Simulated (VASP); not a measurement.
Here is a VASP 6.6.1 calculation.

Contents of INCAR:

```
SYSTEM = CO2
PREC = Accurate ; ENCUT = 520
EDIFF = 1E-6 ; ISMEAR = -1
SIGMA = 0.02 ; LREAL = .FALSE.
LASPH = .TRUE. ; NELM = 120
ALGO = Normal ; ISIF = 2
LWAVE = .FALSE. ; LCHARG = .FALSE.
GGA = PE ; NBANDS = 101
GGA_COMPAT = .FALSE.
```

File KPOINTS:

```
regular mesh
0
G
  1 1 1
  0 0 0
```

The input POSCAR:

```
CO2
1.0
    8.4061180000      0.0000000000      0.0000000000
    0.0000000000      8.4061180000      0.0000000000
    0.0000000000      0.0000000000      8.4061180000
C O
10 20
Direct
    0.0605987211     -0.0464423650      0.9913850841
    0.6280187835      0.7559256246      0.3193269473
    0.4630318061      0.1716725842      0.7619331539
    0.8005716789      0.6947320987      0.8021419637
    1.0784169340      0.5503729546      0.0300733347
    0.5196691267      0.3392767030      0.4147336499
    0.7187503197      0.1957145974      0.0177965620
    0.3821026543      0.8016542237      0.6258180054
    0.0773722187      0.3970322567      0.6403431406
   -0.0584098391      0.0605749289      0.4620325339
    0.0936341841     -0.0201400932      1.1218495862
    0.0576841772     -0.1104909543      0.8675823965
    0.7600654666      0.7624922705      0.3605231333
    0.5089507428      0.7686544491      0.2435131175
    0.3285464230      0.1380066280      0.7461589285
    0.5921044649      0.2160807164      0.7495731085
    0.8766591190      0.5811719512      0.8249229906
    0.7027262763      0.7974430052      0.7991798354
    1.0341158666      0.6544638084      0.1072076314
    1.1457607424      0.4364559241     -0.0254695449
    0.3817457714      0.3208258556      0.3886098197
    0.6490153957      0.3758690991      0.4696103481
    0.7440295271      0.0596351372     -0.0200806127
    0.7213793573      0.3264170215      0.0708531572
    0.3763925274      0.6874516870      0.6948986441
    0.4214668412      0.8953954727      0.5378344677
    0.0354741630      0.2663655209      0.6921625416
    0.0899344977      0.5211204506      0.5849549102
   -0.1977369340      0.0502134279      0.4727033335
    0.0863299801      0.0630493172      0.4570718612
```

Potentials or basis: VASP PAW PBE potentials, release 64 (C, O).

Launch:

```sh
$ cat potpaw_PBE.64/C/POTCAR potpaw_PBE.64/O/POTCAR > POTCAR
$ mpirun -np 1 vasp_gam > vasp.out
```

Q: Estimate the pressure.

A: 1.7 GPa.

Q: What does it give for the largest force?

A: 7.207 eV/Å.

Stress tensor (GPa, compression positive):
```
-0.88  0.57 -0.20
 0.57  2.46 -1.19
-0.20 -1.19  3.55
```

Caveat: the k points lie up to 0.75 Å⁻¹ apart; the atoms stand as in a frame of molecular dynamics.

Cost: the PBE single point behind this (30 atoms in its input) took 98 s of wall time on one MPI rank of Intel Xeon 8481C. The host was shared, so the time is rough.
